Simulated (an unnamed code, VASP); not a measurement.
**One calculation of MgSe, two programs**

```
CELL_PARAMETERS angstrom
4.08300 0.00000 0.00000
-2.04150 3.53598 0.00000
0.00000 0.00000 28.00000
ATOMIC_POSITIONS crystal
Mg 0.33333 0.66667 0.50000
Se 0.66667 0.33333 0.50000
```

Alike in both runs: task single point; functional PBE; dispersion D3(BJ); k mesh 6 × 6 × 1; occupations gaussian, width 0.02 eV; no spin polarisation.

```csv
,VASP,unnamed code
version,VASP 6.6.1,unnamed code
potentials or method,"VASP PAW PBE potentials, release 64 (Mg, Se)","scalar-relativistic, plane waves, PAW"
plane-wave cutoff (eV),520,420
valence electrons in the cell,8,26
```

```tsv
	VASP	unnamed code	unnamed code less VASP
gap on the k mesh at the Fermi level (eV)	3.38	3.38	+0.002
least direct gap on the mesh (eV)	3.74	3.74	+0.002
```

VASP's potentials hold 8 valence electrons a cell and the unnamed code's 26, so a difference there can come from the potentials and not from the codes.

Run times:

|  | VASP | unnamed code |
| --- | --- | --- |
| wall time | not given | 5.1 s |
| run on | 1 core | 1 thread |
| processor | Intel Xeon 8259CL | Arm Neoverse V1 |
| launch command | `mpirun -np 1 vasp_std > vasp.out` | `dft run input.yaml --threads 1 --pin off --max-ram 3072MiB --backend cpu --events-out ev --progress --plain --runs-dir out` |

Each time is that of a single run on a host shared with other jobs, which can slow it. A run may also have computed things that aren't shown. The unnamed code was a development build. These times show the scale of the cost.
